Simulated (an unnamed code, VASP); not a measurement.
## MgI in VASP and in the unnamed code

```xyz
4
Lattice="3.9728 0.0000 0.0000 -1.9864 3.4405 0.0000 0.0000 0.0000 9.9151" Properties=species:S:1:pos:R:3 pbc="T T T"
Mg    1.9864    1.1468    8.3363
Mg    0.0000    2.2937    3.3788
I     1.9864    1.1468    5.2969
I     0.0000    2.2937    0.3394
```

Alike in both runs: functional PBEsol; k mesh 12 × 12 × 4; occupations gaussian, width 0.1 eV; no spin polarisation.

The unnamed code relaxed the structure, and its values are those at the end. VASP's run is a single point on that final structure, the one shown.

```csv
,VASP,unnamed code
version,VASP 6.6.1,unnamed code
potentials or method,"VASP PAW PBE potentials, release 64 (Mg, I), cutoff 520 eV","scalar-relativistic, plane waves, PAW"
valence electrons in the cell,18,54
```

```tsv
	VASP	unnamed code	unnamed code less VASP
gap on the k mesh at the Fermi level (eV)	none	none	-
pressure (GPa)	0.0	0.0	+0.03
```

VASP's potentials were made for PBE, not for PBEsol. A gap of «none» marks a metal or a gap that the smearing closes. The functional is the same, so the differences come from potentials, cutoffs and numerics. VASP's potentials hold 18 valence electrons a cell and the unnamed code's 54, so a difference there can come from the potentials and not from the codes.

Neither program's run includes spin-orbit coupling.

Cost of the runs:

|  | VASP | unnamed code |
| --- | --- | --- |
| wall time | not given | 84 s |
| run on | 1 core | 1 thread |
| processor | Intel Xeon 6975P-C (Granite Rapids) | Arm Neoverse V1 |
| launch command | `mpirun -np 1 vasp_std > vasp.out` | `dft run input.yaml --threads 1 --pin off --max-ram 2560MiB --backend cpu --events-out ev --progress --plain --runs-dir out` |

Each run was timed once on a shared host, so it is rough. The unnamed code's time covers its whole relaxation, of 3 steps. The unnamed code was a development build.
